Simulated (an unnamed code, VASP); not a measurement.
Two plane-wave programs on Al2InN3

Contents of INCAR:

```
ALGO = Normal
EDIFF = 1E-6
EDIFFG = -0.04
ENCUT = 600
GGA = PE
IBRION = 2
ISIF = 3
ISMEAR = 0
LASPH = T
LCHARG = F
LREAL = F
LWAVE = F
NELM = 60
NSW = 90
PREC = Accurate
SIGMA = 0.1
```

Contents of KPOINTS:

```
k-points
0
Gamma
  6 6 4
```

Contents of POSCAR:

```
Al2InN3
1.0
    4.5443932800      0.0000000000      0.0000000000
   -2.2721966400      3.9355600200      0.0000000000
    0.0000000000      0.0000000000      5.1518810900
Al In N
2 1 3
Direct
    0.3333333300      0.6666666700      0.5000000000
    0.6666666700      0.3333333300      0.5000000000
    0.0000000000      0.0000000000      0.0000000000
    0.4563794500      0.0000000000      0.0000000000
    0.0000000000      0.4563794500      0.0000000000
    0.5436205500      0.5436205500      0.0000000000
```

Input for the unnamed code:

```yaml
crystal:
  lattice:
    - [4.54439328, 0.0, 0.0]
    - [-2.27219664, 3.93556002, 0.0]
    - [0.0, 0.0, 5.15188109]
  atoms:
    - { symbol: Al, position: [0.33333333, 0.66666667, 0.5] }
    - { symbol: Al, position: [0.66666667, 0.33333333, 0.5] }
    - { symbol: In, position: [0.0, 0.0, 0.0] }
    - { symbol: "N", position: [0.45637945, 0.0, 0.0] }
    - { symbol: "N", position: [0.0, 0.45637945, 0.0] }
    - { symbol: "N", position: [0.54362055, 0.54362055, 0.0] }
basis:
  ecutwfc: 420
kpoints:
  mp_grid: { grid: [6, 6, 4] }
hamiltonian:
  xc: pbe
scf:
  occupations: { method: gaussian, width: 0.1 }
  lower_state_search: "off"
output:
  forces: true
  stress: true
  eigenvalues: true
relax:
  adjacent_minimum: "off"
  f_tol: 0.04
  max_steps: 70
  cell: { stress_tol: 0.4 }
```

Alike in both runs: task relaxation of cell and atoms; functional PBE; k mesh 6 × 6 × 4; occupations gaussian, width 0.1 eV; no spin polarisation.

|  | VASP | unnamed code |
| --- | --- | --- |
| version | VASP 6.6.1 | unnamed code |
| potentials or method | VASP PAW PBE potentials, release 64 (Al, In_d, N), cutoff 600 eV | scalar-relativistic, plane waves, PAW |
| valence electrons in the cell | 34 | 34 |

The unnamed code gave:

- gap on the k mesh at the Fermi level, each at its own relaxed structure (eV): none
- relaxed volume (Å³/atom): 10.90
- relaxed cell length with the largest relative difference (Å): 2.724

Task: Which values does VASP return?

Result: gap on the k mesh at the Fermi level, each at its own relaxed structure (eV): none; relaxed volume (Å³/atom): 10.90; relaxed cell length with the largest relative difference (Å): 2.725.

A gap of «none» marks a metal or a gap that the smearing closes.

Noted on VASP's run: the volume moved by over 15 %.

Cost of the runs:

- unnamed code: 194 s of wall time on 1 thread of an Intel Xeon at 2.5 GHz (Skylake/Cascade Lake), started by `dft run input.yaml --threads 1 --pin off --max-ram 2560MiB --backend cpu --events-out ev --progress --plain --runs-dir out`.

Each time is that of a single run on a host shared with other jobs, which can slow it. The unnamed code's time covers its whole relaxation, of 19 steps. The unnamed code was a development build. These times show the scale of the cost.
